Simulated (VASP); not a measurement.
A run of VASP 6.6.1 is set up as follows.

INCAR

```
PREC = Accurate
ENCUT = 520
EDIFF = 1E-7
ISMEAR = 0
SIGMA = 0.1
LREAL = False
LASPH = True
NELM = 80
ALGO = Normal
ISIF = 2
LWAVE = False
LCHARG = True
GGA = PE
LELF = True
LVHAR = True
NBANDS = 46
```

The input KPOINTS:

```
Automatic mesh
0
Gamma
  4 2 2
```

The input POSCAR:

```
ZnSe
1.0
    0.0000000000      2.8659201419      2.8659201419
    5.7318402837      2.8659201419     -2.8659201419
   -5.7318402837      2.8659201419     -2.8659201419
Zn Se
4 4
Direct
    0.0000000000      0.0000000000      1.0000000000
    0.5000000000      0.5000000000      0.0000000000
    0.5000000000      1.0000000000      0.5000000000
    0.0000000000      0.5000000000      0.5000000000
    0.5000000000      0.1250000000      0.8750000000
    0.0000000000      0.6250000000      0.8750000000
    0.0000000000      0.1250000000      0.3750000000
    0.5000000000      0.6250000000      0.3750000000
```

Potentials or basis: VASP PAW PBE potentials, release 64 (Zn, Se).

Command:

```bash
$ cat potpaw_PBE.64/Zn/POTCAR potpaw_PBE.64/Se/POTCAR > POTCAR
$ mpirun -np 1 vasp_std > vasp.out
```

Task: Estimate the band gap on the k mesh.

Result: 1.15 eV.

Task: What does it give for the pressure?

Result: 0.3 GPa.

Caveat: the k points lie up to 0.47 Å⁻¹ apart. PBE gaps usually lie below the measured ones, often by a third to a half.

Cost: the PBE single point behind this (8 atoms in its input) took 1.8 min (wall time) on one MPI rank of Intel Xeon Platinum 8259CL (Skylake/Cascade Lake). The host was shared, so the time is rough.
